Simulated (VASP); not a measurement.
# In2SbSe3 (P6/mmm) in VASP: further runs

In2SbSe3 is run at these levels: PBE; tasks: single point, relaxation of cell and atoms.

All numbers are computed with VASP 6.6.1; they aren't measurements. Logs are shortened: lines on timing, memory, paths and dates and some standing lists are left out, and cuts for length are marked.

### 1 The cell of the first run

It takes space group P6/mmm (No. 191, hexagonal). Conventional cell: a = 7.364 Å, b = 7.364 Å, c = 3.639 Å, α = 90.00°, β = 90.00°, γ = 120.00°. Within 3.7 Å of In (site symmetry -6m2) lie 6 Se at 2.80 Å and 2 In at 3.64 Å. Sb (site symmetry 6/mmm) has 2 Sb at 3.64 Å and 12 Se at 4.11 Å and 6 In at 4.25 Å within 4.8 Å. Se (site symmetry mmm) has 4 In at 2.80 Å and 6 Se at 3.64 to 3.68 Å within 3.7 Å.

The cell was generated, and may not be a known phase.

### 2 Single point, PBE

File INCAR:

```
SYSTEM = In2SbSe3
PREC     = Accurate       ! precision mode
ENCUT    = 520            ! plane-wave cutoff, eV
EDIFF    = 1E-6           ! SCF threshold, eV
ISMEAR   = 0              ! smearing method
SIGMA    = 0.1            ! smearing width, eV
LREAL    = .False.        ! projectors in reciprocal space
LASPH    = .True.         ! aspherical terms in the spheres
NELM     = 100            ! most SCF steps
ALGO     = Normal         ! electronic algorithm
ISIF     = 2              ! what is computed and relaxed
LWAVE    = .False.        ! write WAVECAR
LCHARG   = .True.         ! write CHGCAR
GGA      = PE             ! functional
LELF     = .True.         ! ELF
LVHAR    = .True.       
NBANDS   = 34             ! bands
```

File KPOINTS:

```
regular mesh
0
Gamma
  6 6 10
  0 0 0
```

File POSCAR:

```
In2SbSe3
1.0
    7.3637262462      0.0000000033      0.0000000000
   -3.6818631260      6.3771739941      0.0000000000
    0.0000000000      0.0000000000      3.6392625672
In Sb Se
2 1 3
Direct
    0.3333333333      0.6666666667      0.0000000000
    0.6666666667      0.3333333333      0.0000000000
    0.0000000000      0.0000000000      0.0000000000
    0.5000000000      0.0000000000      0.5000000000
    0.0000000000      0.5000000000      0.5000000000
    0.5000000000      0.5000000000      0.5000000000
```

Potentials or basis: VASP PAW PBE potentials, release 64 (In_d, Sb, Se).

Command:

```bash
$ cat potpaw_PBE.64/In_d/POTCAR potpaw_PBE.64/Sb/POTCAR potpaw_PBE.64/Se/POTCAR > POTCAR
$ mpirun -np 1 vasp_std > vasp.out
```

OUTCAR:

```text
SYSTEM = In2SbSe3
   PREC = Accurate
   ENCUT = 520
   EDIFF = 1E-6
   ISMEAR = 0
   LREAL = .False.
   LASPH = .True.
   NELM = 100
   ISIF = 2
   GGA = PE

 ion  position               nearest neighbor table
   1  0.333  0.667  0.000-   5 2.80   5 2.80   4 2.80   4 2.80   6 2.80   6 2.80
   2  0.667  0.333  0.000-   5 2.80   5 2.80   4 2.80   4 2.80   6 2.80   6 2.80
   3  0.000  0.000  0.000-
   4  0.500  0.000  0.500-   1 2.80   2 2.80   1 2.80   2 2.80
   5  0.000  0.500  0.500-   1 2.80   2 2.80   1 2.80   2 2.80
   6  0.500  0.500  0.500-   1 2.80   2 2.80   1 2.80   2 2.80

  LATTYP: Found a hexagonal cell.
 ALAT       =     7.3637262462
 C/A-ratio  =     0.4942148099

  Lattice vectors:

 A1 = (   7.3637262462,   0.0000000033,   0.0000000000)
 A2 = (  -3.6818631260,   6.3771739941,   0.0000000000)
 A3 = (   0.0000000000,   0.0000000000,   3.6392625672)

Analysis of symmetry for initial positions (statically):
=====================================================================
 Subroutine PRICEL returns:
 Original cell was already a primitive cell.

 Routine SETGRP: Setting up the symmetry group for a
 hexagonal supercell.

 Subroutine GETGRP returns: Found 24 space group operations
 (whereof 24 operations were pure point group operations)
 out of a pool of 24 trial point group operations.

The static configuration has the point symmetry D_6h.

Analysis of symmetry for dynamics (positions and initial velocities):
=====================================================================
 Subroutine PRICEL returns:
 Original cell was already a primitive cell.

 Routine SETGRP: Setting up the symmetry group for a
 hexagonal supercell.

 Subroutine GETGRP returns: Found 24 space group operations
 (whereof 24 operations were pure point group operations)
 out of a pool of 24 trial point group operations.

The dynamic configuration has the point symmetry D_6h.

 Subroutine INISYM returns: Found 24 space group operations
 (whereof 24 operations are pure point group operations),
 and found     1 'primitive' translations

----------------------------------------------------------------------------------------

                                     Primitive cell

  volume of cell :     170.8989

  direct lattice vectors                    reciprocal lattice vectors
     7.363726246  0.000000003  0.000000000     0.135800811  0.078404635  0.000000000
    -3.681863126  6.377173994  0.000000000    -0.000000000  0.156809270  0.000000000
     0.000000000  0.000000000  3.639262567     0.000000000  0.000000000  0.274780943

  length of vectors
     7.363726246  7.363726246  3.639262567     0.156809270  0.156809270  0.274780943

  position of ions in fractional coordinates (direct lattice)
     0.333333333  0.666666667  0.000000000
     0.666666667  0.333333333  0.000000000
     0.000000000  0.000000000  0.000000000
     0.500000000  0.000000000  0.500000000
     0.000000000  0.500000000  0.500000000
     0.500000000  0.500000000  0.500000000

  ion indices of the primitive-cell ions
   primitive index   ion index
                 1           1
                 2           2
                 3           3
                 4           4
                 5           5
                 6           6

----------------------------------------------------------------------------------------

 KPOINTS: regular mesh

Automatic generation of k-mesh.
 Grid dimensions read from file:
 generate k-points for:    6    6   10

 Generating k-lattice:

  Cartesian coordinates                     Fractional coordinates (reciprocal lattice)
     0.022633469  0.013067439  0.000000000     0.166666667 -0.000000000  0.000000000
    -0.000000000  0.026134878  0.000000000     0.000000000  0.166666667  0.000000000
     0.000000000  0.000000000  0.027478094     0.000000000  0.000000000  0.100000000

  Length of vectors
     0.026134878  0.026134878  0.027478094

  Shift w.r.t. Gamma in fractional coordinates (k-lattice)
     0.000000000  0.000000000  0.000000000

 Subroutine IBZKPT returns following result:
 ===========================================

 Found     42 irreducible k-points:

 Following reciprocal coordinates:
            Coordinates               Weight
  0.000000  0.000000  0.000000      1.000000
  0.166667  0.000000  0.000000      6.000000
  0.333333  0.000000  0.000000      6.000000
  0.500000  0.000000  0.000000      3.000000
  0.166667  0.166667  0.000000      6.000000
  0.333333  0.166667  0.000000     12.000000
[... 16 lines left out ...]
  0.166667  0.000000  0.300000     12.000000
  0.333333  0.000000  0.300000     12.000000
 [... further k-points ...]
   k-points           NKPTS =     42   k-points in BZ     NKDIM =     42   number of bands    NBANDS=     34
   number of dos      NEDOS =    301   number of ions     NIONS =      6
   total plane-waves  NPLWV =  87808
   dimension x,y,z NGX =    56 NGY =   56 NGZ =   28
   dimension x,y,z NGXF=   112 NGYF=  112 NGZF=   56
   ions per type =               2   1   3
   NGX,Y,Z   is equivalent  to a cutoff of  12.64, 12.64, 12.79 a.u.
   NGXF,Y,Z  is equivalent  to a cutoff of  25.29, 25.29, 25.58 a.u.
 SYSTEM =  In2SbSe3
   PREC   = accura    normal or accurate (medium, high low for compatibility)
   ISTART =      0    job   : 0-new  1-cont  2-samecut
   ICHARG =      2    charge: 1-file 2-atom 10-const
   ISPIN  =      1    spin polarized calculation?
   LNONCOLLINEAR =      F non collinear calculations
   LSORBIT =      F    spin-orbit coupling
   LASPH  =      T    aspherical Exc in radial PAW
   ENCUT  =  520.0 eV  38.22 Ry    6.18 a.u.  13.69 13.69  6.77*2*pi/ulx,y,z
   NELM   =    100;   NELMIN=  2; NELMDL= -5     # of ELM steps
   EDIFF  = 0.1E-05   stopping-criterion for ELM
   LREAL  =      F    real-space projection
   EDIFFG = 0.1E-04   stopping-criterion for IOM
   NSW    =      0    number of steps for IOM
   IBRION =     -1    ionic relax: 0-MD 1-quasi-New 2-CG
   NFREE  =      0    steps in history (QN), initial steepest desc. (CG)
   ISIF   =      2    stress and relaxation
   ISYM   =      2    0-nonsym 1-usesym 2-fastsym
   POTIM  = 0.5000    time-step for ionic-motion
   TEBEG  =    0.0;   TEEND  =   0.0 temperature during run
   PSTRESS=    0.0 pullay stress
   NELECT =      49.0000    total number of electrons
   NUPDOWN=      -1.0000    fix difference up-down
   EMIN   =  10.00;   EMAX   =-10.00  energy-range for DOS
   EFERMI =   0.00;   METHOD = LEGACY
   ISMEAR =     0;   SIGMA  =   0.10  broadening in eV -4-tet -1-fermi 0-gaus
   EFERMI_NEDOS =   21; number of points for ismear=-14 and -15
   IALGO  =     38    algorithm
   IMIX   =      4    mixing-type and parameters
     AMIX     =   0.40;   BMIX     =  1.00
     AMIX_MAG =   1.60;   BMIX_MAG =  1.00
  volume/ion in A,a.u.               =      28.48       192.21
  Fermi-wavevector in a.u.,A,eV,Ry     =   1.079511  2.039980 15.855469  1.165344
  Thomas-Fermi vector in A             =   2.215478
   LORBIT       =      0    0 simple, 1 ext, 2 COOP (PROOUT), +10 PAW based schemes
   GGA     = PE    functional components
   LHFCALC =     F    Hartree Fock is set to
   AEXX    =    0.0000 exact exchange contribution
   IVDW    =     0    specifies the selected vdW correction
   LEPSILON=     F    determine dielectric tensor
   LRPA    =     F    only Hartree local field effects (RPA)
 non-spin polarized calculation
 Gauss-broadening in eV      SIGMA  =   0.10
  energy-cutoff  :      520.00
  volume of cell :      170.90
 maximum number of plane-waves:      4639
 NGX is ok and might be reduce to    56

 number of electron      48.9999995 magnetization

 Free energy of the ion-electron system (eV)
  ---------------------------------------------------
  ext. energy  EPLUGINS =         0.00000000
  ---------------------------------------------------
  free energy    TOTEN  =       -19.05754503 eV

  energy without entropy =      -19.03720314  energy(sigma->0) =      -19.04737408

 E-fermi :   4.2543     XC(G=0):  -9.2689

 val. band max:        4.2434945983   @ k =   0.0000   0.0000   0.4000
 cond. band min:       4.2609787517   @ k =   0.1667   0.0000   0.4000
 fundamental gap:      0.0174841535
 Fermi energy:         4.2542595701

 k-point     1 :       0.0000    0.0000    0.0000
  band No.  band energies     occupation
      1     -10.2429      2.00000
      2     -10.2410      2.00000
      3     -10.2410      2.00000
      4     -10.1901      2.00000
      5     -10.1184      2.00000
      6     -10.1184      2.00000
[... 26 lines left out ...]
     33      10.5043      0.00000
     34      10.8979      0.00000

 k-point     2 :       0.1667    0.0000    0.0000
  band No.  band energies     occupation
      1     -10.2427      2.00000
      2     -10.2413      2.00000
      3     -10.2392      2.00000
      4     -10.1899      2.00000
      5     -10.1185      2.00000
      6     -10.1166      2.00000
[... 26 lines left out ...]
     33      10.7129      0.00000
     34      10.7799      0.00000

 k-point     3 :       0.3333    0.0000    0.0000
  band No.  band energies     occupation
      1     -10.2460      2.00000
      2     -10.2380      2.00000
      3     -10.2354      2.00000
      4     -10.1878      2.00000
      5     -10.1339      2.00000
      6     -10.1188      2.00000
[... 26 lines left out ...]
     33      10.4357      0.00000
     34      10.6703      0.00000
[... 704 lines left out ...]
 k-point    23 :       0.1667    0.0000    0.3000
  band No.  band energies     occupation
      1     -10.3745      2.00000
      2     -10.3653      2.00000
      3     -10.1795      2.00000
      4     -10.1605      2.00000
      5     -10.1294      2.00000
      6     -10.1269      2.00000
[... 26 lines left out ...]
     33       9.8270      0.00000
     34      11.5181      0.00000

 k-point    24 :       0.3333    0.0000    0.3000
  band No.  band energies     occupation
      1     -10.3755      2.00000
      2     -10.3417      2.00000
      3     -10.2214      2.00000
      4     -10.1595      2.00000
      5     -10.1329      2.00000
      6     -10.1262      2.00000
[... 26 lines left out ...]
     33      10.2837      0.00000
     34      11.3141      0.00000

 [... further k-points ...]
[... 5 lines left out ...]
  --------------------------------------------------------------------------------------
  -------------------------------------------------------------------------------------
  Total        0.0482305      0.0482305      0.0673266     -0.0000000      0.0000000      0.0000000
  in kB        0.4521609      0.4521609      0.6311867     -0.0000000      0.0000000      0.0000000
  external PRESSURE =       0.5118362 kB  Pullay stress =       0.0000000 kB

 VOLUME and BASIS-vectors are now :
 -----------------------------------------------------------------------------
  energy-cutoff  :      520.00
  volume of cell :      170.90
      direct lattice vectors                 reciprocal lattice vectors
     7.363726246  0.000000003  0.000000000     0.135800811  0.078404635  0.000000000
    -3.681863126  6.377173994  0.000000000    -0.000000000  0.156809270  0.000000000
     0.000000000  0.000000000  3.639262567     0.000000000  0.000000000  0.274780943

 POSITION                                       TOTAL-FORCE (eV/Angst)
 -----------------------------------------------------------------------------------
     -0.00000      4.25145      0.00000        -0.000000     -0.000000     -0.000000
      3.68186      2.12572      0.00000         0.000000      0.000000      0.000000
      0.00000      0.00000      0.00000         0.000000      0.000000     -0.000000
      3.68186      0.00000      1.81963         0.000000      0.000000     -0.000000
     -1.84093      3.18859      1.81963         0.000000      0.000000     -0.000000
      1.84093      3.18859      1.81963        -0.000000      0.000000     -0.000000
 -----------------------------------------------------------------------------------
    total drift:                                0.000000     -0.000000     -0.000000

  FREE ENERGIE OF THE ION-ELECTRON SYSTEM (eV)
  ---------------------------------------------------
  free  energy   TOTEN  =       -19.0575450256 eV

  energy  without entropy=      -19.0372031386  energy(sigma->0) =      -19.04737408
```

It took 2.3 min on 1 thread of Intel Xeon 6975P-C (Granite Rapids), shared host; peak memory 0.42 GiB.

What came out:

| Item | Value |
| --- | --- |
| Free energy | -19.0575 eV |
| Pressure | 0.1 GPa |
| Band gap on the k mesh | zero (an odd number of electrons rules out a gap without spin polarisation) |

Levels at points of the mesh, in eV from the Fermi level:
| k point | band 22 | band 23 | band 24 | band 25 | band 26 | band 27 |
| --- | --- | --- | --- | --- | --- | --- |
| (0.00, 0.00, 0.00) | -0.51 | -0.16 | -0.16 | 0.82 | 0.82 | 2.69 |
| (0.50, 0.00, 0.00) | -0.77 | -0.75 | -0.16 | 0.50 | 0.66 | 2.29 |
| (0.00, 0.00, 0.50) | -2.10 | -0.48 | -0.48 | -0.23 | -0.23 | 0.05 |
| (0.50, 0.00, 0.50) | -1.22 | -1.17 | -0.68 | -0.12 | 0.06 | 0.20 |

Caveat: spin-orbit coupling is left out, which moves the levels of the heavy elements; an odd number of electrons without spin polarisation forces a metal; a magnetic or distorted state may lie lower.

### 3 Relaxation of cell and atoms, PBE

This run uses another cell than the first one, of 26.68 Å³/atom.

File INCAR:

```
ALGO = Normal
EDIFF = 1E-7
EDIFFG = -0.01
ENCUT = 600
GGA = PE
IBRION = 2
ISIF = 3
ISMEAR = 0
LASPH = True
LCHARG = False
LREAL = False
LWAVE = False
NELM = 80
NSW = 100
PREC = Accurate
SIGMA = 0.1
```

File KPOINTS:

```
k-points
0
Gamma
  6 6 8
```

File POSCAR:

```
In2SbSe3
1.0
    6.4868824900      0.0000000000      0.0000000000
   -3.2434412500      5.6178050300      0.0000000000
    0.0000000000      0.0000000000      4.3925779500
In Sb Se
2 1 3
Direct
    0.3333333300      0.6666666700      0.0000000000
    0.6666666700      0.3333333300      0.0000000000
    0.0000000000      0.0000000000      0.0000000000
    0.5000000000      0.0000000000      0.5000000000
    0.0000000000      0.5000000000      0.5000000000
    0.5000000000      0.5000000000      0.5000000000
```

Potentials or basis: VASP PAW PBE potentials, release 64 (In_d, Sb, Se).

Command:

```bash
$ cat potpaw_PBE.64/In_d/POTCAR potpaw_PBE.64/Sb/POTCAR potpaw_PBE.64/Se/POTCAR > POTCAR
$ mpirun -np 1 vasp_std > vasp.out
```

It took 18 min on 1 thread of Intel Xeon 6975P-C (Granite Rapids), shared host; peak memory 0.46 GiB.

It converged, with:

| Item | Value |
| --- | --- |
| Free energy | -19.0314 eV |
| Relaxed volume | 28.50 Å³/atom |
| Relaxed cell | a = 7.349 Å, b = 7.349 Å, c = 3.656 Å, α = 90.00°, β = 90.00°, γ = 120.00° |
| Space group after relaxing (to 0.1 Å) | P6/mmm (No. 191) |
| Energy gained by relaxing | 258.1 meV/atom |
| Ionic steps | 13 |
| Pressure after relaxing | 0.0 GPa |
| Band gap on the k mesh | zero (an odd number of electrons rules out a gap without spin polarisation) |

Step by step:
| step | energy change (eV) | largest force (eV/Å) | pressure (GPa) | volume (Å³) |
| --- | --- | --- | --- | --- |
| 1 | 0.0000 | 0.0000 | 1.00 | 160.07 |
| 2 | -0.2057 | 0.0000 | 0.06 | 163.89 |
| 3 | -0.8787 | 0.0000 | -1.72 | 173.08 |
| 4 | -1.3317 | 0.0000 | -3.04 | 188.38 |
| 5 | -1.3873 | 0.0000 | -2.96 | 183.34 |
| 6 | -1.4708 | 0.0000 | -2.28 | 181.31 |
| 7 | -1.4790 | 0.0000 | -2.00 | 180.58 |
| 8 | -1.5156 | 0.0000 | -1.44 | 177.45 |
| 9 | -1.5476 | 0.0000 | -0.29 | 172.03 |
| 10 | -1.5486 | 0.0000 | -0.02 | 170.87 |
| 11 | -1.5486 | 0.0000 | -0.06 | 171.06 |
| 12 | -1.5486 | 0.0000 | -0.04 | 171.03 |
| 13 | -1.5486 | 0.0000 | -0.03 | 171.00 |

Final structure:
```yaml
crystal:
  lattice:
    - [7.34943, 0.00000, 0.00000]
    - [-3.67471, 6.36479, 0.00000]
    - [0.00000, 0.00000, 3.65561]
  atoms:
    - { symbol: In, position: [0.33333, 0.66667, 0.00000] }
    - { symbol: In, position: [0.66667, 0.33333, 0.00000] }
    - { symbol: Sb, position: [0.00000, 0.00000, 0.00000] }
    - { symbol: Se, position: [0.50000, 0.00000, 0.50000] }
    - { symbol: Se, position: [0.00000, 0.50000, 0.50000] }
    - { symbol: Se, position: [0.50000, 0.50000, 0.50000] }
```

Levels at points of the mesh, in eV from the Fermi level:
```csv
k point,band 23,band 24,band 25,band 26,band 27,band 28
"(0.00, 0.00, 0.00)",-0.20,-0.20,0.83,0.83,2.63,2.92
"(0.50, 0.00, 0.00)",-0.74,-0.21,0.51,0.64,2.24,2.56
"(0.00, 0.00, 0.50)",-0.50,-0.50,-0.22,-0.22,0.04,2.52
"(0.50, 0.00, 0.50)",-1.16,-0.67,-0.12,0.05,0.19,0.66
```

Caveat: a cell axis changed by over 15 % at a fixed basis, so the end point is rough; spin-orbit coupling is left out, which moves the levels of the heavy elements; an odd number of electrons without spin polarisation forces a metal; a magnetic or distorted state may lie lower.

The gap in the log of VASP goes by the Fermi energy; the results here count the filled bands.